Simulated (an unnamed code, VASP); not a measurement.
**Te2Mo in VASP and in the unnamed code**

```
Te Mo
1.0
     6.31961    0.00000    0.00534
     0.00000    3.37244    0.00000
    -0.05478    0.00000   36.17183
Te Mo
4 2
Direct
  0.07701 0.75000 0.44318
  0.92299 0.25000 0.55682
  0.56739 0.25000 0.45908
  0.43261 0.75000 0.54092
  0.81764 0.75000 0.50235
  0.18236 0.25000 0.49765
```

Alike in both runs: functional PBEsol; k mesh 6 × 10 × 1; occupations gaussian, width 0.1 eV; no spin polarisation.

The unnamed code relaxed the structure, and its values are those at the end. VASP's run is a single point on that final structure, the one shown.

|  | VASP | unnamed code |
| --- | --- | --- |
| version | VASP 6.6.1 | unnamed code |
| potentials or method | VASP PAW PBE potentials, release 64 (Te, Mo_sv) | scalar-relativistic, plane waves, PAW |
| plane-wave cutoff (eV) | 500 | 420 |
| valence electrons in the cell | 52 | 92 |

```tsv
	VASP	unnamed code	unnamed code less VASP
gap on the k mesh at the Fermi level (eV)	none	none	-
rms of the force components (eV/Å)	0.013	0.001	-0.0122
```

VASP's potentials were made for PBE, not for PBEsol. A gap of «none» marks a metal or a gap that the smearing closes. The functional is the same, so the differences come from potentials, cutoffs and numerics. VASP's potentials hold 52 valence electrons a cell and the unnamed code's 92, so a difference there can come from the potentials and not from the codes.

Spin-orbit coupling is off throughout.

Run times:

|  | VASP | unnamed code |
| --- | --- | --- |
| wall time | not given | 214 s |
| run on | 1 core | 2 threads |
| processor | virtual AMD Turin | Intel Xeon 6975P-C (Granite Rapids) |
| launch command | `mpirun -np 1 vasp_std > vasp.out` | `dft run input.yaml --threads 2 --pin off --max-ram 7168MiB --backend cpu --events-out ev --progress --plain --runs-dir out` |

Each run was timed once on a shared host, so it is rough. The unnamed code's time covers its whole relaxation, of 9 steps. The unnamed code was a development build.
